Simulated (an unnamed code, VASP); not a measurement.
# SbAs in VASP and in the unnamed code

```xyz
2
Lattice="3.7321 0.0000 0.0000 -1.8660 3.2321 0.0000 0.0000 0.0000 28.0000" Properties=species:S:1:pos:R:3 pbc="T T T"
As    0.0000    2.1547   14.7095
Sb    1.8660    1.0774   13.2905
```

Alike in both runs: task single point; functional PBE; dispersion D3(BJ); k mesh 6 × 6 × 1; occupations gaussian, width 0.1 eV; no spin polarisation.

```csv
,VASP,unnamed code
version,VASP 6.6.1,unnamed code
potentials or method,"VASP PAW PBE potentials, release 64 (As, Sb), cutoff 400 eV","scalar-relativistic, plane waves, PAW"
valence electrons in the cell,10,30
```

The unnamed code gave:

```
gap on the k mesh at the Fermi level (eV) : 1.63
least direct gap on the mesh (eV)         : 2.16
rms of the force components (eV/Å)        : 0.909
```

Problem. What did VASP give for the same quantities?

Solution. gap on the k mesh at the Fermi level (eV): 1.63; least direct gap on the mesh (eV): 2.13; rms of the force components (eV/Å): 0.993.

Atom by atom the forces differ by 0.083 eV/Å (rms over components). VASP's potentials hold 10 valence electrons a cell and the unnamed code's 30, so a difference there can come from the potentials and not from the codes.

Spin-orbit coupling is off throughout.

Run times:

|  | VASP | unnamed code |
| --- | --- | --- |
| wall time | not given | 4.3 s |
| run on | 1 core | 1 thread |
| processor | Intel Xeon 8259CL | Intel Xeon Platinum 8175M (Skylake/Cascade Lake) |
| launch command | `mpirun -np 1 vasp_std > vasp.out` | `dft run input.yaml --threads 1 --pin off --max-ram 3072MiB --backend cpu --events-out ev --progress --plain --runs-dir out` |

Each run was timed once on a shared host, so it is rough. A time includes anything else that the run computed. The unnamed code was a development build.
